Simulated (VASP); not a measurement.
LiF:

```
Li F
1.0
     0.00000    1.99487    1.99487
     1.99487    0.00000    1.99487
     1.99487    1.99487    0.00000
Li F
1 1
Direct
  0.00000 0.00000 0.00000
  0.50000 0.50000 0.50000
```

Base run:

```yaml
Program: VASP 6.6.1
Functional: r2SCAN
Potentials_or_basis: VASP PAW PBE potentials, release 64 (Li_sv, F)
Cutoff: 830 eV
k_mesh: 8 × 8 × 8
Occupations: gaussian, width 0.01 eV
Spin: no spin polarisation
```

Its results: band gap on the k mesh 10.54 eV; pressure -0.3 GPa.

Question: The run is repeated on the same cell with these changes: functional from r2SCAN to PBEsol; cutoff from 830 eV to 750 eV. What comes out?

Answer: Band gap on the k mesh 9.16 eV; pressure 0.6 GPa.

Caveats: the PAW data sets were made with another functional, which shifts forces and pressure a little.

A k mesh can miss the band edges.

Wall time of the runs with 2 atoms in the input: PBEsol single point, 14 s; r2SCAN single point, 54 s. They ran on one MPI rank of Intel Xeon Platinum 8175M (Skylake/Cascade Lake). This isn't a like-for-like benchmark. The hosts were shared with other jobs, which can slow a run.
